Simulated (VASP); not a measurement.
# MgSe (Imm2) in VASP: notebook, part 2 of 2

VASP 6.6.1. The steps go on from the part before.

**3. Single point, r2SCAN (strained cell)**

Contents of POSCAR:

```
MgSe
1.0
   -0.0256385189      2.9781292348      3.0037677537
    2.9781292348     -0.0256385189      3.0037677537
    2.9524907159      2.9524907159      0.0000000000
Mg Se
1 1
Direct
   -0.0015031667     -0.0015031667      0.0015031667
    0.2515031667      0.2515031667      0.2484968333
```

Contents of INCAR.step1:

```
PREC     = Accurate       # precision mode
ENCUT    = 660            # plane-wave cutoff, eV
ISMEAR   = 0              # smearing method
SIGMA    = 0.02           # smearing width, eV
LREAL    = False          # projectors in reciprocal space
LASPH    = True           # aspherical terms in the spheres
NELM     = 120            # most SCF steps
NBANDS   = 11             # bands
GGA      = PE             # functional
ALGO     = Normal         # electronic algorithm
EDIFF    = 1E-5           # SCF threshold, eV
LWAVE    = True           # write WAVECAR
LCHARG   = False          # write CHGCAR
GGA_COMPAT= False
```

Contents of INCAR.step2:

```
PREC     = Accurate       # precision mode
ENCUT    = 660            # plane-wave cutoff, eV
EDIFF    = 1E-6           # SCF threshold, eV
ISMEAR   = 0              # smearing method
SIGMA    = 0.02           # smearing width, eV
LREAL    = False          # projectors in reciprocal space
LASPH    = True           # aspherical terms in the spheres
NELM     = 120            # most SCF steps
ALGO     = Normal         # electronic algorithm
ISIF     = 2              # what is computed and relaxed
LWAVE    = False          # write WAVECAR
LCHARG   = False          # write CHGCAR
METAGGA  = R2SCAN         # meta-GGA
LMIXTAU  = True         
NBANDS   = 11             # bands
ISTART   = 1            
GGA_COMPAT= False
```

Contents of KPOINTS:

```
regular mesh
0
Gamma
  6 6 6
```

Potentials or basis: VASP PAW PBE potentials, release 64 (Mg, Se).

On the command line:

```bash
$ cat potpaw_PBE.64/Mg/POTCAR potpaw_PBE.64/Se/POTCAR > POTCAR
$ cp INCAR.step1 INCAR
$ mpirun -np 1 vasp_std > vasp.out
$ cp INCAR.step2 INCAR
$ mpirun -np 1 vasp_std > vasp.out
```

OUTCAR:

```text
PREC = Accurate
   ENCUT = 660
   EDIFF = 1E-6
   ISMEAR = 0
   LREAL = False
   LASPH = True
   NELM = 120
   ISIF = 2
   METAGGA = R2SCAN
   ISTART = 1

 ion  position               nearest neighbor table
   1  0.998  0.998  0.002-   2 2.58   2 2.58   2 2.59   2 2.59
   2  0.252  0.252  0.248-   1 2.58   1 2.58   1 2.59   1 2.59

  LATTYP: Found a body centered orthorhombic cell.
 ALAT       =     4.1754524132
 B/A-ratio  =     1.0173673832
 C/A-ratio  =     1.4387747513

  Lattice vectors:

 A1 = (   0.0256385189,  -2.9781292348,  -3.0037677537)
 A2 = (  -0.0256385189,   2.9781292348,  -3.0037677537)
 A3 = (   2.9781292348,  -0.0256385189,   3.0037677537)

Analysis of symmetry for initial positions (statically):
=====================================================================
 Subroutine PRICEL returns:
 Original cell was already a primitive cell.

 Routine SETGRP: Setting up the symmetry group for a
 body centered orthorhombic supercell.

 Subroutine GETGRP returns: Found  4 space group operations
 (whereof  4 operations were pure point group operations)
 out of a pool of  8 trial point group operations.

The static configuration has the point symmetry C_2v.

Analysis of symmetry for dynamics (positions and initial velocities):
=====================================================================
 Subroutine PRICEL returns:
 Original cell was already a primitive cell.

 Routine SETGRP: Setting up the symmetry group for a
 body centered orthorhombic supercell.

 Subroutine GETGRP returns: Found  4 space group operations
 (whereof  4 operations were pure point group operations)
 out of a pool of  8 trial point group operations.

The dynamic configuration has the point symmetry C_2v.

 Subroutine INISYM returns: Found  4 space group operations
 (whereof  4 operations are pure point group operations),
 and found     1 'primitive' translations

----------------------------------------------------------------------------------------

[... 119 lines left out ...]
   AEXX    =    0.0000 exact exchange contribution
   IVDW    =     0    specifies the selected vdW correction
   LEPSILON=     F    determine dielectric tensor
   LRPA    =     F    only Hartree local field effects (RPA)
 non-spin polarized calculation
 Gauss-broadening in eV      SIGMA  =   0.02
  energy-cutoff  :      660.00
  volume of cell :       53.28
 maximum number of plane-waves:      2069
   NGX = 17   NGY = 17   NGZ = 17

 number of electron       8.0000000 magnetization

 Free energy of the ion-electron system (eV)
  ---------------------------------------------------
  ext. energy  EPLUGINS =         0.00000000
  ---------------------------------------------------
  free energy    TOTEN  =       -21.39534260 eV

  energy without entropy =      -21.39534260  energy(sigma->0) =      -21.39534260

 E-fermi :   0.4626     XC(G=0):  -8.4851

 val. band max:        0.3450911102   @ k =   0.0000   0.0000   0.0000
 cond. band min:       3.5363340017   @ k =   0.0000   0.0000   0.0000
 fundamental gap:      3.1912428915
 Fermi energy:         0.4626190875

 k-point     1 :       0.0000    0.0000    0.0000
  band No.  band energies     occupation
      1     -11.6752      2.00000
      2       0.2408      2.00000
      3       0.2662      2.00000
      4       0.3451      2.00000
      5       3.5363      0.00000
      6       7.9080      0.00000
      7       8.0170      0.00000
      8       8.1252      0.00000
      9      11.1091      0.00000
     10      11.2596      0.00000
     11      12.8069      0.00000
[... 309 lines left out ...]
 k-point    24 :       0.5000    0.5000    0.1667
  band No.  band energies     occupation
      1     -10.9833      2.00000
      2      -2.4133      2.00000
      3      -1.0890      2.00000
      4      -0.6977      2.00000
      5       4.8330      0.00000
      6       6.6871      0.00000
      7       9.7171      0.00000
      8      10.6033      0.00000
      9      11.9558      0.00000
     10      13.9314      0.00000
     11      14.7583      0.00000

 [... further k-points ...]

------------------------ aborting loop because EDIFF is reached ----------------------------------------

  FORCE on cell =-STRESS in cart. coord.  units (eV):
  Direction    XX          YY          ZZ          XY          YZ          ZX
  --------------------------------------------------------------------------------------
  -------------------------------------------------------------------------------------
  Total       -0.2607766     -0.2607766     -0.3249680      0.1552865      0.0000000      0.0000000
  in kB       -7.8420196     -7.8420196     -9.7723702      4.6697441      0.0000000      0.0000000
  external PRESSURE =      -8.4854698 kB  Pullay stress =       0.0000000 kB

 VOLUME and BASIS-vectors are now :
 -----------------------------------------------------------------------------
  energy-cutoff  :      660.00
  volume of cell :       53.28
      direct lattice vectors                 reciprocal lattice vectors
    -0.025638519  2.978129235  3.003767754    -0.166457610  0.166457610  0.166457610
     2.978129235 -0.025638519  3.003767754     0.166457610 -0.166457610  0.166457610
     2.952490716  2.952490716  0.000000000     0.169348543  0.169348543 -0.166457610

 POSITION                                       TOTAL-FORCE (eV/Angst)
 -----------------------------------------------------------------------------------
      2.95249      2.95249      5.99851        -0.000000     -0.000000     -0.001212
      1.47625      1.47625      1.51091         0.000000      0.000000      0.001212
 -----------------------------------------------------------------------------------
    total drift:                                0.000000      0.000000     -0.000968

  FREE ENERGIE OF THE ION-ELECTRON SYSTEM (eV)
  ---------------------------------------------------
  free  energy   TOTEN  =       -21.3953426011 eV

  energy  without entropy=      -21.3953426011  energy(sigma->0) =      -21.39534260
```

OUTCAR.step1:

```text
PREC = Accurate
   ENCUT = 660
   ISMEAR = 0
   LREAL = False
   LASPH = True
[... 559 lines left out ...]
      2.95249      2.95249      5.99851        -0.000000     -0.000000     -0.005283
      1.47625      1.47625      1.51091         0.000000      0.000000      0.005283
 -----------------------------------------------------------------------------------
    total drift:                               -0.000000     -0.000000      0.000002

  FREE ENERGIE OF THE ION-ELECTRON SYSTEM (eV)
  ---------------------------------------------------
  free  energy   TOTEN  =        -7.5170380264 eV

  energy  without entropy=       -7.5170380264  energy(sigma->0) =       -7.51703803
```

It took 2.7 min on 1 thread of Intel Xeon 8259CL, shared host; peak memory 0.24 GiB.

What came out:

```yaml
Free_energy: -21.3953 eV
Pressure: -0.8 GPa
Band_gap_on_the_k_mesh: 3.19 eV
```

Levels at points of the mesh, in eV from the valence-band top:
```
           k point  band 1  band 2  band 3  band 4  band 5  band 6  band 7  band 8  band 9
(0.00, 0.00, 0.00)  -12.02   -0.10   -0.08    0.00    3.19    7.56    7.67    7.78   10.76
(0.50, 0.00, 0.00)  -11.47   -3.24   -0.44   -0.35    4.83    7.41    7.57    8.68   12.31
(0.50, 0.50, 0.00)  -11.28   -2.97   -1.21   -1.06    3.84    5.48   11.38   12.05   12.09
(0.00, 0.00, 0.50)  -11.45   -3.21   -0.45   -0.45    4.76    7.39    7.39    8.67   12.33
(0.50, 0.00, 0.50)  -11.27   -2.93   -1.18   -1.17    3.83    5.40   11.44   11.95   12.15
```

Caveat: the cell differs from its parent crystal (strained cell); the PAW data sets were made with another functional, which shifts forces and pressure a little.
